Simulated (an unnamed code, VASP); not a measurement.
# CdS in VASP and in the unnamed code

The input INCAR:

```
ALGO     = Normal         # electronic algorithm
EDIFF    = 1E-6           # SCF threshold, eV
ENCUT    = 500            # plane-wave cutoff, eV
GGA      = PS             # functional
GGA_COMPAT= False        
ISIF     = 2              # what is computed and relaxed
ISMEAR   = 0              # smearing method
LASPH    = True           # aspherical terms in the spheres
LCHARG   = True           # write CHGCAR
LELF     = True           # ELF
LREAL    = False          # projectors in reciprocal space
LVHAR    = True         
LWAVE    = False          # write WAVECAR
NBANDS   = 16             # bands
NELM     = 120            # most SCF steps
PREC     = Accurate       # precision mode
SIGMA    = 0.05           # smearing width, eV
```

Contents of KPOINTS:

```
k-points
0
Gamma
  12 12 12
```

File POSCAR:

```
CdS
1.0
    0.0000000000      2.8041239491      2.8041239491
    2.8041239491      0.0000000000      2.8041239491
    2.8041239491      2.8041239491      0.0000000000
Cd S
1 1
Direct
    0.0000000000      0.0000000000      0.0000000000
    0.5000000000      0.5000000000      0.5000000000
```

Input for the unnamed code:

```yaml
crystal:
  lattice:
    - [0.0, 2.8041239491, 2.8041239491]
    - [2.8041239491, 0.0, 2.8041239491]
    - [2.8041239491, 2.8041239491, 0.0]
  atoms:
    - { symbol: Cd, position: [0.0, 0.0, 0.0] }
    - { symbol: S, position: [0.5, 0.5, 0.5] }
basis:
  ecutwfc: 420
kpoints:
  mp_grid: { grid: [12, 12, 12] }
hamiltonian:
  xc: pbesol
scf:
  occupations: { method: gaussian, width: 0.05 }
output:
  forces: true
  stress: true
  eigenvalues: true
  populations: true
```

Alike in both runs: task single point; functional PBEsol; k mesh 12 × 12 × 12; occupations gaussian, width 0.05 eV; no spin polarisation.

|  | VASP | unnamed code |
| --- | --- | --- |
| version | VASP 6.6.1 | unnamed code |
| potentials or method | VASP PAW PBE potentials, release 64 (Cd, S) | scalar-relativistic, plane waves, PAW |
| plane-wave cutoff (eV) | 500 | 420 |
| valence electrons in the cell | 18 | 26 |

```csv
,VASP,unnamed code,unnamed code less VASP
gap on the k mesh at the Fermi level (eV),0.12,0.13,+0.008
least direct gap on the mesh (eV),1.08,1.10,+0.018
pressure (GPa),-7.0,-7.4,-0.32
```

VASP's potentials were made for PBE, not for PBEsol. VASP's potentials hold 18 valence electrons a cell and the unnamed code's 26, so a difference there can come from the potentials and not from the codes.

How long it took:

- unnamed code: 7.1 s of wall time on 1 thread (processor not recorded), started by `dft run input.yaml --threads 1 --pin off --max-ram 1331MiB --backend cpu --events-out ev --progress --plain --runs-dir out`.

Each time is that of a single run on a shared host, so it is rough. A run may also have computed things that aren't shown. The unnamed code was a development build. These times show the scale of the cost.
